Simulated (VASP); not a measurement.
# CSO in VASP: notebook

CSO is run at these levels: PBE; tasks: single point.

Everything below comes from runs of VASP 6.6.1. Logs are shortened: lines on timing, memory, paths and dates and some standing lists are left out, and cuts for length are marked.

## (1) The cell of the first run

The cell holds an amorphous packing of atoms, 18 atoms: a = 7.653 Å, b = 7.653 Å, c = 7.653 Å, α = 90.00°, β = 90.00°, γ = 90.00°.

## (2) Single point, PBE

Input file INCAR:

```
PREC     = Accurate       # precision mode
ENCUT    = 910            # plane-wave cutoff, eV
EDIFF    = 1E-6           # SCF threshold, eV
ISMEAR   = -1             # smearing method
SIGMA    = 0.02           # smearing width, eV
LREAL    = Auto         
LASPH    = T              # aspherical terms in the spheres
NELM     = 120            # most SCF steps
ALGO     = Normal         # electronic algorithm
ISIF     = 2              # what is computed and relaxed
LWAVE    = F              # write WAVECAR
LCHARG   = F              # write CHGCAR
GGA      = PE             # functional
NBANDS   = 63             # bands
GGA_COMPAT= F
```

Input file KPOINTS:

```
Automatic mesh
0
Gamma
  1 1 1
```

Input file POSCAR:

```
CSO
1.0
    7.6528630000      0.0000000000      0.0000000000
    0.0000000000      7.6528630000      0.0000000000
    0.0000000000      0.0000000000      7.6528630000
O C S
6 6 6
Direct
    0.5605353186      0.7658049020     -0.0128056650
    0.7884238879      0.1462459213     -0.0354377179
    0.5444237013      0.0796956642      0.6457713930
    0.7195869049      0.3344499960      0.3936827302
    0.4245208623      0.4094284714      1.0168874054
    0.8449517520      0.6975167333      0.6485415981
    0.5897662091      0.7790417782      0.1326693030
    0.8997939725      0.0637016500      0.0223968468
    0.4254224857      0.0018947157      0.6075896040
    0.8721572567      0.3241139950      0.4026074947
    0.4558032726      0.4495703111      0.8727452719
    0.8824801907      0.6341940265      0.7768073203
    0.6137441635      0.8005239346      0.3338750478
    1.0480130116     -0.0396714275      0.1079857303
    0.2736100202     -0.1077766582      0.5384390130
    1.0697565081      0.3052191056      0.4336285649
    0.4757043214      0.5078622210      0.6760999119
    0.9397136732      0.5845002060      0.9607907524
```

Potentials or basis: VASP PAW PBE potentials, release 64 (O_h, C_h, S).

Run with:

```console
cat potpaw_PBE.64/O_h/POTCAR potpaw_PBE.64/C_h/POTCAR potpaw_PBE.64/S/POTCAR > POTCAR
mpirun -np 1 vasp_gam > vasp.out
```

OUTCAR:

```text
PREC = Accurate
   ENCUT = 910
   EDIFF = 1E-6
   ISMEAR = -1
   LREAL = Auto
   LASPH = T
   NELM = 120
   ISIF = 2
   GGA = PE

 ion  position               nearest neighbor table
   1  0.561  0.766  0.987-   7 1.14
   2  0.788  0.146  0.965-   8 1.15
   3  0.544  0.080  0.646-   9 1.13
   4  0.720  0.334  0.394-  10 1.17
   5  0.425  0.409  0.017-  11 1.17
   6  0.845  0.698  0.649-  12 1.13
   7  0.590  0.779  0.133-   1 1.14  13 1.56
   8  0.900  0.064  0.022-   2 1.15  14 1.53
   9  0.425  0.002  0.608-   3 1.13  15 1.53
  10  0.872  0.324  0.403-   4 1.17  16 1.54
  11  0.456  0.450  0.873-   5 1.17  17 1.58
  12  0.882  0.634  0.777-   6 1.13  18 1.52
  13  0.614  0.801  0.334-   7 1.56
  14  0.048  0.960  0.108-   8 1.53
  15  0.274  0.892  0.538-   9 1.53
  16  0.070  0.305  0.434-  10 1.54
  17  0.476  0.508  0.676-  11 1.58
  18  0.940  0.585  0.961-  12 1.52

  LATTYP: Found a simple cubic cell.
 ALAT       =     7.6528630000

  Lattice vectors:

 A1 = (   7.6528630000,   0.0000000000,   0.0000000000)
 A2 = (   0.0000000000,   7.6528630000,   0.0000000000)
 A3 = (   0.0000000000,   0.0000000000,   7.6528630000)

Analysis of symmetry for initial positions (statically):
=====================================================================
 Subroutine PRICEL returns:
 Original cell was already a primitive cell.

 Routine SETGRP: Setting up the symmetry group for a
 simple cubic supercell.

 Subroutine GETGRP returns: Found  1 space group operations
 (whereof  1 operations were pure point group operations)
 out of a pool of 48 trial point group operations.

The static configuration has the point symmetry C_1 .

Analysis of symmetry for dynamics (positions and initial velocities):
=====================================================================
 Subroutine PRICEL returns:
 Original cell was already a primitive cell.

 Routine SETGRP: Setting up the symmetry group for a
 simple cubic supercell.

 Subroutine GETGRP returns: Found  1 space group operations
 (whereof  1 operations were pure point group operations)
 out of a pool of 48 trial point group operations.

The dynamic configuration has the point symmetry C_1 .

 Subroutine INISYM returns: Found  1 space group operations
 (whereof  1 operations are pure point group operations),
 and found     1 'primitive' translations

----------------------------------------------------------------------------------------

                                     Primitive cell

  volume of cell :     448.2000

  direct lattice vectors                    reciprocal lattice vectors
     7.652863000  0.000000000  0.000000000     0.130670051  0.000000000  0.000000000
     0.000000000  7.652863000  0.000000000     0.000000000  0.130670051  0.000000000
     0.000000000  0.000000000  7.652863000     0.000000000  0.000000000  0.130670051

  length of vectors
     7.652863000  7.652863000  7.652863000     0.130670051  0.130670051  0.130670051

  position of ions in fractional coordinates (direct lattice)
     0.560535319  0.765804902  0.987194335
     0.788423888  0.146245921  0.964562282
     0.544423701  0.079695664  0.645771393
     0.719586905  0.334449996  0.393682730
     0.424520862  0.409428471  0.016887405
     0.844951752  0.697516733  0.648541598
[... 10 lines left out ...]
     0.475704321  0.507862221  0.676099912
     0.939713673  0.584500206  0.960790752

  ion indices of the primitive-cell ions
   primitive index   ion index
                 1           1
                 2           2
                 3           3
                 4           4
                 5           5
                 6           6
[... 10 lines left out ...]
                17          17
                18          18

----------------------------------------------------------------------------------------

 KPOINTS: Automatic mesh

Automatic generation of k-mesh.
 Grid dimensions read from file:
 generate k-points for:    1    1    1

 Generating k-lattice:

  Cartesian coordinates                     Fractional coordinates (reciprocal lattice)
     0.130670051  0.000000000  0.000000000     1.000000000  0.000000000  0.000000000
     0.000000000  0.130670051  0.000000000     0.000000000  1.000000000  0.000000000
     0.000000000  0.000000000  0.130670051     0.000000000  0.000000000  1.000000000

  Length of vectors
     0.130670051  0.130670051  0.130670051

  Shift w.r.t. Gamma in fractional coordinates (k-lattice)
     0.000000000  0.000000000  0.000000000

 Subroutine IBZKPT returns following result:
 ===========================================

 Found      1 irreducible k-points:

 Following reciprocal coordinates:
            Coordinates               Weight
  0.000000  0.000000  0.000000      1.000000
   k-points           NKPTS =      1   k-points in BZ     NKDIM =      1   number of bands    NBANDS=     63
   number of dos      NEDOS =    301   number of ions     NIONS =     18
   total plane-waves  NPLWV = 512000
   dimension x,y,z NGX =    80 NGY =   80 NGZ =   80
   dimension x,y,z NGXF=   160 NGYF=  160 NGZF=  160
   ions per type =               6   6   6
   NGX,Y,Z   is equivalent  to a cutoff of  17.38, 17.38, 17.38 a.u.
   NGXF,Y,Z  is equivalent  to a cutoff of  34.76, 34.76, 34.76 a.u.
 SYSTEM =  unknown system
   PREC   = accura    normal or accurate (medium, high low for compatibility)
   ISTART =      0    job   : 0-new  1-cont  2-samecut
   ICHARG =      2    charge: 1-file 2-atom 10-const
   ISPIN  =      1    spin polarized calculation?
   LNONCOLLINEAR =      F non collinear calculations
   LSORBIT =      F    spin-orbit coupling
   LASPH  =      T    aspherical Exc in radial PAW
   ENCUT  =  910.0 eV  66.88 Ry    8.18 a.u.  18.82 18.82 18.82*2*pi/ulx,y,z
   NELM   =    120;   NELMIN=  2; NELMDL= -5     # of ELM steps
   EDIFF  = 0.1E-05   stopping-criterion for ELM
   LREAL  =      T    real-space projection
   EDIFFG = 0.1E-04   stopping-criterion for IOM
   NSW    =      0    number of steps for IOM
   IBRION =     -1    ionic relax: 0-MD 1-quasi-New 2-CG
   NFREE  =      0    steps in history (QN), initial steepest desc. (CG)
   ISIF   =      2    stress and relaxation
   ISYM   =      2    0-nonsym 1-usesym 2-fastsym
   POTIM  = 0.5000    time-step for ionic-motion
   TEBEG  =    0.0;   TEEND  =   0.0 temperature during run
   PSTRESS=    0.0 pullay stress
   NELECT =      96.0000    total number of electrons
   NUPDOWN=      -1.0000    fix difference up-down
   EMIN   =  10.00;   EMAX   =-10.00  energy-range for DOS
   EFERMI =   0.00;   METHOD = LEGACY
   ISMEAR =    -1;   SIGMA  =   0.02  broadening in eV -4-tet -1-fermi 0-gaus
   EFERMI_NEDOS =   21; number of points for ismear=-14 and -15
   IALGO  =     38    algorithm
   IMIX   =      4    mixing-type and parameters
     AMIX     =   0.40;   BMIX     =  1.00
     AMIX_MAG =   1.60;   BMIX_MAG =  1.00
  volume/ion in A,a.u.               =      24.90       168.03
  Fermi-wavevector in a.u.,A,eV,Ry     =   0.979508  1.851002 13.053917  0.959436
  Thomas-Fermi vector in A             =   2.110366
   LORBIT       =      0    0 simple, 1 ext, 2 COOP (PROOUT), +10 PAW based schemes
   GGA     = PE    functional components
   LHFCALC =     F    Hartree Fock is set to
   AEXX    =    0.0000 exact exchange contribution
   IVDW    =     0    specifies the selected vdW correction
   LEPSILON=     F    determine dielectric tensor
   LRPA    =     F    only Hartree local field effects (RPA)
 non-spin polarized calculation
  energy-cutoff  :      910.00
  volume of cell :      448.20
 maximum number of plane-waves:     14009
 NGX is ok and might be reduce to    80
   NGX = 37   NGY = 37   NGZ = 37

 number of electron      96.0000001 magnetization

 Free energy of the ion-electron system (eV)
  ---------------------------------------------------
  ext. energy  EPLUGINS =         0.00000000
  ---------------------------------------------------
  free energy    TOTEN  =      -118.67731710 eV

  energy without entropy =     -118.67731710  energy(sigma->0) =     -118.67731710

 E-fermi :  -1.2757     XC(G=0):  -6.6981

 val. band max:       -1.8507261106   @ k =   0.0000   0.0000   0.0000
 cond. band min:       2.5481320830   @ k =   0.0000   0.0000   0.0000
 fundamental gap:      4.3988581936
 Fermi energy:        -1.2756544243

 k-point     1 :       0.0000    0.0000    0.0000
  band No.  band energies     occupation
      1     -24.2212      2.00000
      2     -24.1435      2.00000
      3     -24.0692      2.00000
      4     -23.8088      2.00000
      5     -23.3936      2.00000
      6     -23.3890      2.00000
[... 52 lines left out ...]
     59       3.4604      0.00000
     60       3.5445      0.00000
 [bands above 60 left out]

------------------------ aborting loop because EDIFF is reached ----------------------------------------

  FORCE on cell =-STRESS in cart. coord.  units (eV):
  Direction    XX          YY          ZZ          XY          YZ          ZX
  --------------------------------------------------------------------------------------
  -------------------------------------------------------------------------------------
  Total       13.3696038      9.3438972     13.2104711      0.3839467     -0.2242086      5.6800270
  in kB       47.7922308     33.4015653     47.2233803      1.3724916     -0.8014770     20.3043536
  external PRESSURE =      42.8057255 kB  Pullay stress =       0.0000000 kB

 VOLUME and BASIS-vectors are now :
 -----------------------------------------------------------------------------
  energy-cutoff  :      910.00
  volume of cell :      448.20
      direct lattice vectors                 reciprocal lattice vectors
     7.652863000  0.000000000  0.000000000     0.130670051  0.000000000  0.000000000
     0.000000000  7.652863000  0.000000000     0.000000000  0.130670051  0.000000000
     0.000000000  0.000000000  7.652863000     0.000000000  0.000000000  0.130670051

 POSITION                                       TOTAL-FORCE (eV/Angst)
 -----------------------------------------------------------------------------------
      4.28970      5.86060      7.55486        -0.439395      0.057139     -3.123887
      6.03370      1.11920      7.38166        -1.605713      1.115117     -0.979463
      4.16640      0.60990      4.94200         3.657324      2.458181      1.589766
      5.50690      2.55950      3.01280         0.354914      0.004442     -0.464361
      3.24880      3.13330      0.12924         0.306917     -0.124178     -0.041706
      6.46630      5.33800      4.96320        -1.047829      1.375234     -4.017628
[... 10 lines left out ...]
      3.64050      3.88660      5.17410        -0.027825     -0.529651      0.796986
      7.19150      4.47310      7.35280         0.630824     -1.405874      1.662500
 -----------------------------------------------------------------------------------
    total drift:                                0.003056     -0.006668      0.006428

  FREE ENERGIE OF THE ION-ELECTRON SYSTEM (eV)
  ---------------------------------------------------
  free  energy   TOTEN  =      -118.6773171005 eV

  energy  without entropy=     -118.6773171005  energy(sigma->0) =     -118.67731710
```

Run time: 88 s. Hardware: 1 thread of Intel Xeon Platinum 8375C at 2.90GHz (Ice Lake), shared host; peak memory 0.9 GiB.

Results:

| Quantity | Value |
| --- | --- |
| Free energy | -118.6773 eV |
| Pressure | 4.3 GPa |
| Largest force | 4.685 eV/Å |
| Band gap on the k mesh | 4.40 eV |

Forces in eV/Å, atoms in the order of the input:
```
O   -0.439  0.057 -3.124
O   -1.606  1.115 -0.979
O    3.657  2.458  1.590
O    0.355  0.004 -0.464
O    0.307 -0.124 -0.042
O   -1.048  1.375 -4.018
C    0.153  0.387  3.321
C    0.575 -0.149  0.441
C   -2.321 -1.402 -0.943
C   -1.435  0.037  0.435
C   -0.666  0.149 -0.798
C    0.801 -0.352  2.307
S    0.583 -0.272 -0.546
S    1.266 -0.604  0.521
S   -1.904 -0.842 -0.128
S    1.119  0.098 -0.033
S   -0.028 -0.530  0.797
S    0.631 -1.406  1.663
```

Caveat: the k points lie up to 0.82 Å⁻¹ apart; the cutoff is under 1.25 times the usual one of these potentials, so pressure, stress and relaxed cells hold a basis-set (Pulay) error.

## (3) Single point, PBE

Input file INCAR:

```
ALGO = Normal ; EDIFF = 1E-6
ENCUT = 910 ; GGA = PE
GGA_COMPAT = False ; ISIF = 2
ISMEAR = -1 ; LASPH = True
LCHARG = False ; LREAL = Auto
LWAVE = False ; NBANDS = 63
NELM = 120 ; PREC = Accurate
SIGMA = 0.02
```

Input file KPOINTS:

```
k-points
0
Gamma
  1 1 1
```

Input file POSCAR:

```
CSO
1.0
    7.6528630000      0.0000000000      0.0000000000
    0.0000000000      7.6528630000      0.0000000000
    0.0000000000      0.0000000000      7.6528630000
O C S
6 6 6
Direct
    0.5732495146      0.7883846869      0.0218480326
    0.7738149762      0.1121671719     -0.0122176498
    0.5502646526      0.0560705190      0.6367290255
    0.7461651933      0.3458444245      0.3997458206
    0.4850210960      0.4073377506      1.0149142876
    0.8505052292      0.7633483051      0.6756817677
    0.6238449584      0.8052019225      0.1674928716
    0.8981997979      0.0480081768      0.0582004408
    0.4129173618     -0.0027702051      0.6349519128
    0.8966970923      0.3573564560      0.4348045954
    0.4727773122      0.4420959842      0.8675315369
    0.8779720740      0.6617262063      0.7918213092
    0.6752374896      0.8233650596      0.3651574581
    1.0828104462     -0.0130408711      0.1370075487
    0.2083272626     -0.0436176631      0.6125550660
    1.1013917275      0.3654318652      0.4602983223
    0.4826690351      0.4483028116      0.6562249971
    0.8857730760      0.5096393337      0.9451756813
```

Potentials or basis: VASP PAW PBE potentials, release 64 (O_h, C_h, S).

Run with:

```console
cat potpaw_PBE.64/O_h/POTCAR potpaw_PBE.64/C_h/POTCAR potpaw_PBE.64/S/POTCAR > POTCAR
mpirun -np 1 vasp_gam > vasp.out
```

It took 1.8 min on 1 thread of Intel Xeon Platinum 8259CL at 2.50GHz (Skylake/Cascade Lake), shared host; peak memory 0.92 GiB.

Results (log left out):

* Free energy: -118.3238 eV
* Pressure: -1.6 GPa
* Largest force: 4.215 eV/Å
* Band gap on the k mesh: 3.83 eV

Forces on the atoms (eV/Å):
```
O    0.575  0.336  1.393
O    1.938 -1.328  1.382
O    2.337  0.327  0.518
O    1.536  0.123  0.425
O   -0.474  0.363  0.490
O    0.968 -1.782  2.524
C   -1.055 -0.368 -0.669
C    0.301  1.197 -0.830
C   -4.164 -0.184 -0.623
C   -0.327 -0.222 -0.831
C    0.471 -0.873 -2.692
C   -0.861 -0.990  0.357
S   -0.022 -0.181 -1.128
S   -1.950  0.355 -0.703
S    1.872 -0.290  0.429
S   -1.230  0.179  0.061
S   -0.357  0.639  2.475
S    0.442  2.698 -2.577
```

Stress tensor (GPa, compression positive):
```
-1.55  1.00 -1.62
 1.00 -0.26  2.08
-1.62  2.08 -2.93
```

Levels at points of the mesh, in eV from the valence-band top:
```
           k point  band 46  band 47  band 48  band 49  band 50  band 51
(0.00, 0.00, 0.00)    -0.14    -0.07     0.00     3.83     4.13     4.23
```

Caveat: the k points lie up to 0.82 Å⁻¹ apart; the cutoff is under 1.25 times the usual one of these potentials, so pressure, stress and relaxed cells hold a basis-set (Pulay) error.

[end of part 1 of 2]
